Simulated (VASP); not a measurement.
A run of VASP 6.6.1 is set up as follows.

The input INCAR:

```
  ALGO = Normal
  EDIFF = 1E-6
  ENCUT = 520
  GGA = PE
  ISIF = 2
  ISMEAR = 0
  LASPH = T
  LCHARG = F
  LREAL = F
  LWAVE = F
  NBANDS = 32
  NELM = 60
  PREC = Accurate
  SIGMA = 0.1
```

The input KPOINTS:

```
k-points
0
Gamma
  12 12 10
```

File POSCAR:

```
HfF5
1.0
    4.0557266513      0.0000000000      0.0000000000
   -2.0278633256      3.5123623108      0.0000000000
    0.0000000000      0.0000000000      4.3438710293
Hf F
1 5
Direct
    0.0000000000      0.0000000000      0.0000000000
    0.3333333333      0.6666666667      0.0000000000
    0.6666666667      0.3333333333      0.0000000000
    0.5000000000      0.0000000000      0.5000000000
    0.5000000000      0.5000000000      0.5000000000
    0.0000000000      0.5000000000      0.5000000000
```

Potentials or basis: VASP PAW PBE potentials, release 64 (Hf_pv, F).

Run with:

```sh
$ cat potpaw_PBE.64/Hf_pv/POTCAR potpaw_PBE.64/F/POTCAR > POTCAR
$ mpirun -np 1 vasp_std > vasp.out
```

(1) Predict the pressure.

(2) Predict the band gap on the k mesh.

Answers

(1) -1.5 GPa.

(2) zero (an odd number of electrons rules out a gap without spin polarisation).

Caveat: spin-orbit coupling is left out, which moves the levels of the heavy elements; an odd number of electrons without spin polarisation forces a metal; a magnetic or distorted state may lie lower.

Timing: the PBE single point behind this (6 atoms in its input) took 2 min (wall time) on one MPI rank of Intel Xeon 6975P-C (Granite Rapids). The host was shared with other jobs, which can slow a run.
